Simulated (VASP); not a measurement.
Runs of VASP 6.6.1 on Ge2TeO3. The structure is that of space group P4/mmm (No. 123), or close to it. The cells are those of the table. The cell was generated, and may not be a known phase.

```csv
task,cell,k mesh,cutoff (eV),gap on the mesh (eV),pressure (GPa),relaxed volume (Å³/atom)
relaxation of cell and atoms,"relaxed from a = 5.714, b = 5.714, c = 3.614 Å, 6 atoms",4 × 4 × 6,600,none,0.0,19.55
single point,"a = 4.415, b = 4.415, c = 5.818 Å, 6 atoms",4 × 4 × 4,520,none,23.5,-
single point,"a = 5.714, b = 5.714, c = 3.614 Å, 6 atoms",4 × 4 × 4,520,none,(a),-
relaxation of cell and atoms,"relaxed from a = 4.415, b = 4.415, c = 5.818 Å, 6 atoms",4 × 4 × 4,600,none,0.0,18.76
single point,"a = 5.752, b = 5.752, c = 3.608 Å, 6 atoms",8 × 8 × 10,520,none,-0.1,-
single point,"a = 5.700, b = 5.700, c = 3.607 Å, 6 atoms",4 × 4 × 6,520,none,-0.1,-
```

Alike in all rows: level PBE; potentials or basis VASP PAW PBE potentials, release 64 (Ge_d, Te, O); no spin polarisation; smearing gaussian 0.1 eV.

Q: Estimate the missing entries.

A: (a) 0.1.

Caveats: some runs use coarse meshes; spin-orbit coupling is left out, which moves the levels of the heavy elements; semilocal functionals underestimate gaps, and a narrow one can read as zero (at least some runs); the stress differs along the axes, from -20 to 45 GPa (at least some runs); a cell axis changed by over 15 % at a fixed basis, so the end point is rough (at least some runs).

A k mesh can miss the band edges, and the runs leave out spin-orbit coupling on Ge, Te.

A gap of «none» marks levels without a gap at the run's occupations.

Wall-clock times with 6 atoms in the input: PBE single point (4 runs), 2.8 to 13 min each; PBE cell relaxation (2 runs), 9.6 to 37 min each. They ran on one MPI rank of virtual AMD Turin. Launch command: `mpirun -np 1 vasp_std > vasp.out`. Each time covers all that its run computed. The hosts were shared, so the times are rough.
